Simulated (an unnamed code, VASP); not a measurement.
## Al2Au: VASP beside the unnamed code

```
CELL_PARAMETERS angstrom
0.00000 3.03049 3.03049
3.03049 0.00000 3.03049
3.03049 3.03049 0.00000
ATOMIC_POSITIONS crystal
Al 0.25000 0.25000 0.25000
Al 0.75000 0.75000 0.75000
Au 0.00000 0.00000 0.00000
```

Alike in both runs: functional PBE; k mesh 12 × 12 × 12; occupations gaussian, width 0.1 eV; no spin polarisation.

The unnamed code relaxed the structure, and its values are those at the end. VASP's run is a single point on that final structure, the one shown.

|  | VASP | unnamed code |
| --- | --- | --- |
| version | VASP 6.6.1 | unnamed code |
| potentials or method | VASP PAW PBE potentials, release 64 (Al, Au), cutoff 520 eV | scalar-relativistic, plane waves, PAW |
| valence electrons in the cell | 17 | 25 |

```tsv
	VASP	unnamed code	unnamed code less VASP
gap on the k mesh at the Fermi level (eV)	none	none	-
pressure (GPa)	-0.3	0.0	+0.26
```

A gap of «none» marks a metal or a gap that the smearing closes. VASP's potentials hold 17 valence electrons a cell and the unnamed code's 25, so a difference there can come from the potentials and not from the codes.

Neither program's run includes spin-orbit coupling.
